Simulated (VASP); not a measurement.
InGa3Se2:

```
In Ga Se
1.0
     6.35968    0.00000    0.00000
    -3.17984    5.50765    0.00000
     0.00000    0.00000    4.31326
In Ga Se
1 3 2
Direct
  0.00000 0.00000 0.00000
  0.50000 0.00000 0.50000
  0.50000 0.50000 0.50000
  0.00000 0.50000 0.50000
  0.33333 0.66667 0.00000
  0.66667 0.33333 0.00000
```

The cell was generated, and may not be a known phase.

```yaml
Program: VASP 6.6.1
Task: relaxation of cell and atoms
Functional: PBE
Potentials_or_basis: VASP PAW PBE potentials, release 64 (In_d, Ga_d, Se)
Cutoff: 600 eV
k_mesh: 6 × 6 × 10
Occupations: gaussian, width 0.1 eV
Spin: no spin polarisation
```

At the start: pressure 0.1 GPa; volume 25.18 Å³/atom.

Q: How do energy, volume and symmetry change on relaxing?

A: Over 7 steps the energy falls by 7.4 meV/atom and the volume is 24.61 Å³/atom (-2.2 %); space group P6/mmm (No. 191, to 0.1 Å) before and after.

Step by step:
```
step  energy change (eV)  largest force (eV/Å)  pressure (GPa)  volume (Å³)
   1              0.0000                0.0000            0.09       151.08
   2             -0.0251                0.0000           -0.30       151.37
   3             -0.0353                0.0000           -0.68       151.65
   4             -0.0437                0.0000           -0.18       148.88
   5             -0.0444                0.0000           -0.08       148.10
   6             -0.0435                0.0000            0.24       146.54
   7             -0.0445                0.0000            0.01       147.69
```

Final structure:
```
In Ga Se
1.0
     6.19958    0.00000    0.00000
    -3.09979    5.36899    0.00000
     0.00000    0.00000    4.43692
In Ga Se
1 3 2
Direct
  0.00000 0.00000 0.00000
  0.50000 0.00000 0.50000
  0.50000 0.50000 0.50000
  0.00000 0.50000 0.50000
  0.33333 0.66667 0.00000
  0.66667 0.33333 0.00000
```

Run time: the PBE cell relaxation behind this (6 atoms in its input) took 44 min on one MPI rank of virtual AMD Turin. The command was `mpirun -np 1 vasp_std > vasp.out`. The host was shared with other jobs, which can slow a run.
